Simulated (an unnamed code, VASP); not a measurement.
One calculation of BN, two programs

Contents of INCAR:

```
SYSTEM = BN
PREC = Accurate
ENCUT = 520
EDIFF = 1E-7
ISMEAR = 0
SIGMA = 0.05
LREAL = .FALSE.
LASPH = .TRUE.
NELM = 60
ALGO = Normal
ISIF = 2
LWAVE = .FALSE.
LCHARG = .FALSE.
GGA = CA
NBANDS = 16
```

File KPOINTS:

```
regular mesh
0
G
  12 12 4
  0 0 0
```

POSCAR

```
BN
1.0
    2.6259864093      0.0000000000      0.0000000000
   -1.3129932046      2.2741709404      0.0000000000
    0.0000000000      0.0000000000      6.5318785945
B N
2 2
Direct
    0.3333333333      0.6666666667      0.2500000000
    0.6666666667      0.3333333333      0.7500000000
    0.3333333333      0.6666666667      0.7500000000
    0.6666666667      0.3333333333      0.2500000000
```

Input for the unnamed code:

```yaml
crystal:
  lattice:
    - [2.6259864093, 0.0, 0.0]
    - [-1.3129932046, 2.2741709404, 0.0]
    - [0.0, 0.0, 6.5318785945]
  atoms:
    - { symbol: B, position: [0.3333333333, 0.6666666667, 0.25] }
    - { symbol: B, position: [0.6666666667, 0.3333333333, 0.75] }
    - { symbol: "N", position: [0.3333333333, 0.6666666667, 0.75] }
    - { symbol: "N", position: [0.6666666667, 0.3333333333, 0.25] }
basis:
  ecutwfc: 520.0
kpoints:
  mp_grid: { grid: [12, 12, 4] }
hamiltonian:
  xc: lda
  pseudopotentials: { kind: paw, paw: { folder: soft_1 } }
scf:
  occupations: { method: gaussian, width: 0.05 }
output:
  forces: true
  stress: true
  eigenvalues: true
```

Alike in both runs: task single point; functional LDA; k mesh 12 × 12 × 4; occupations gaussian, width 0.05 eV; no spin polarisation.

```csv
,VASP,unnamed code
version,VASP 6.6.1,unnamed code
potentials or method,"VASP PAW LDA potentials, release 64 (B, N), cutoff 520 eV","scalar-relativistic, plane waves, PAW"
valence electrons in the cell,16,16
```

The unnamed code gave:

```
gap on the k mesh at the Fermi level (eV) : 3.79
least direct gap on the mesh (eV)         : 4.09
```

Problem. What did VASP give for the same quantities?

Solution. gap on the k mesh at the Fermi level (eV): 3.78; least direct gap on the mesh (eV): 4.08.

LDA's correlation is that of Perdew and Zunger in VASP and of Perdew and Wang (1992) in the unnamed code.

Run times:

- unnamed code: 1.6 s of wall time on 1 thread of an Intel Xeon 6975P-C (Granite Rapids), started by `dft run input.yaml --threads 1 --pin off --max-ram 2048MiB --backend cpu --events-out ev --progress --plain --runs-dir out`.

Each run was timed once on a host shared with other jobs, which can slow it. A run may also have computed things that aren't shown. The unnamed code was a development build.
